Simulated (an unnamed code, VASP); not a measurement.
## Na in VASP and in the unnamed code

INCAR

```
SYSTEM = Na
PREC     = Accurate       ! precision mode
ENCUT    = 520            ! plane-wave cutoff, eV
EDIFF    = 1E-7           ! SCF threshold, eV
ISMEAR   = -1             ! smearing method
SIGMA    = 0.1            ! smearing width, eV
LREAL    = .FALSE.        ! projectors in reciprocal space
LASPH    = .TRUE.         ! aspherical terms in the spheres
NELM     = 80             ! most SCF steps
ALGO     = Normal         ! electronic algorithm
ISIF     = 2              ! what is computed and relaxed
LWAVE    = .FALSE.        ! write WAVECAR
LCHARG   = .FALSE.        ! write CHGCAR
NBANDS   = 10             ! bands
```

KPOINTS

```
Automatic mesh
0
G
  11 11 11
  0 0 0
```

Contents of POSCAR:

```
Na
1.0
    3.3429162886      0.0000000000      0.0000000000
    0.0000000000      3.3429162886      0.0000000000
    0.0000000000      0.0000000000      3.3429162886
Na
1
Direct
    0.0000000000      0.0000000000      0.0000000000
```

Input for the unnamed code:

```yaml
crystal:
  lattice:
    - [3.3429162886, 0.0, 0.0]
    - [0.0, 3.3429162886, 0.0]
    - [0.0, 0.0, 3.3429162886]
  atoms:
    - { symbol: Na, position: [0.0, 0.0, 0.0] }
hamiltonian:
  xc: lda
  pseudopotentials:
    kind: paw
    paw:
      Na: "pseudopotentials/Na.paw"
basis:
  ecutwfc: 420
  fft_grid_basis: typed
kpoints:
  mp_grid: { grid: [11, 11, 11], shift: [0, 0, 0] }
magnetization:
  spin_polarized: false
scf:
  occupations: { method: fermi_dirac, width: 0.1 }
  lower_state_search: "off"
output:
  stress: true
```

Alike in both runs: task single point; functional LDA; k mesh 11 × 11 × 11; occupations fermi-dirac, width 0.1 eV; no spin polarisation.

|  | VASP | unnamed code |
| --- | --- | --- |
| version | VASP 6.6.1 | unnamed code |
| potentials or method | VASP PAW LDA potentials, release 64 (Na_pv), cutoff 520 eV | plane waves (420 eV) with PAW, scalar-relativistic |
| valence electrons in the cell | 7 | 9 |

```tsv
	VASP	unnamed code	unnamed code less VASP
pressure (GPa)	-0.3	-0.3	+0.01
```

LDA's correlation is that of Perdew and Zunger in VASP and of Perdew and Wang (1992) in the unnamed code. VASP's potentials hold 7 valence electrons a cell and the unnamed code's 9, so a difference there can come from the potentials and not from the codes.

How long it took:

- unnamed code: 0.63 s of wall time on 2 threads of an Intel Xeon Platinum 8259CL (Skylake/Cascade Lake), started by `dft run input.yaml --threads 2 --pin off --max-ram 5120MiB --backend cpu --events-out ev --progress --plain --runs-dir out`.

Each time is that of a single run on a shared host, so it is rough. A time includes anything else that the run computed. The unnamed code was a development build. These times show the scale of the cost.
